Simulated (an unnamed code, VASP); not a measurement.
**CdSe: VASP beside the unnamed code**

```
Cd Se
1.0
     4.30214    0.00000    0.00000
    -2.15107    3.72576    0.00000
     0.00000    0.00000    7.02146
Cd Se
2 2
Direct
  0.33333 0.66667 0.95353
  0.66667 0.33333 0.45353
  0.33333 0.66667 0.42247
  0.66667 0.33333 0.92247
```

Change from the starting cell: polar distortion scaled by 0.25.

Alike in both runs: task single point; functional LDA; k mesh 9 × 9 × 6; no spin polarisation.

```csv
,VASP,unnamed code
version,VASP 6.6.1,unnamed code
potentials or method,"VASP PAW LDA potentials, release 64 (Cd, Se), cutoff 520 eV","scalar-relativistic, plane waves, PAW"
occupations,"gaussian, width 0.01 eV",fixed
valence electrons in the cell,36,72
```

VASP gave:

```
gap on the k mesh at the Fermi level (eV)                     : 0.74
least direct gap on the mesh (eV)                             : 0.74
pressure (GPa)                                                : 1.8
traceless stress, the component that is largest in VASP (GPa) : -5.32
rms of the force components (eV/Å)                            : 0.267
```

Which values does the unnamed code return?

gap on the k mesh at the Fermi level (eV): 0.71; least direct gap on the mesh (eV): 0.71; pressure (GPa): 1.2; traceless stress, the component that is largest in VASP (GPa): -4.87; rms of the force components (eV/Å): 0.258.

LDA's correlation is that of Perdew and Zunger in VASP and of Perdew and Wang (1992) in the unnamed code. Atom by atom the forces differ by 0.010 eV/Å (rms over components). VASP's potentials hold 36 valence electrons a cell and the unnamed code's 72, so a difference there can come from the potentials and not from the codes.

How long it took:

|  | VASP | unnamed code |
| --- | --- | --- |
| wall time | not given | 9.6 s |
| run on | 1 core | 4 threads |
| processor | AMD EPYC 9R45 (Zen 5) | Intel Xeon 6975P-C (Granite Rapids) |
| launch command | `mpirun -np 1 vasp_std > vasp.out` | `dft run input.yaml --threads 4 --pin off --max-ram 10240MiB --backend cpu --events-out ev --progress --plain --runs-dir out` |

Each time is that of a single run on a shared host, so it is rough. A time includes anything else that the run computed. The unnamed code was a development build. These times show the scale of the cost.
